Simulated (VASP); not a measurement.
LiF: single point with PBE

The system is LiF.

```
Li F
1.0
     0.00000    2.01400    2.01400
     2.01400    0.00000    2.01400
     2.01400    2.01400    0.00000
Li F
1 1
Direct
  0.00000 0.00000 0.00000
  0.50000 0.50000 0.50000
```

```yaml
Program: VASP 6.6.1
Task: single point
Functional: PBE
Potentials_or_basis: VASP PAW PBE potentials, release 64 (Li_sv, F)
Cutoff: 750 eV
k_mesh: 5 × 5 × 5
Occupations: gaussian, width 0.01 eV
Spin: no spin polarisation
Dipole_correction: no
Further_INCAR_settings: ALGO = Normal; EDIFF = 1e-06; NBANDS = 12
```

```yaml
Pressure: 1.4 GPa
Band_gap_on_the_k_mesh: 9.08 eV
```

Levels at points of the mesh, in eV from the valence-band top:
| k point | band 3 | band 4 | band 5 | band 6 | band 7 | band 8 |
| --- | --- | --- | --- | --- | --- | --- |
| (0.00, 0.00, 0.00) | 0.00 | 0.00 | 0.00 | 9.08 | 23.97 | 23.97 |

Run time: 7.9 s on 1 thread of Intel Xeon 8259CL, on a shared host, peak memory 0.14 GiB.

Caveat: the k points lie up to 0.54 Å⁻¹ apart. As with any semilocal functional, this PBE gap is likely too small.
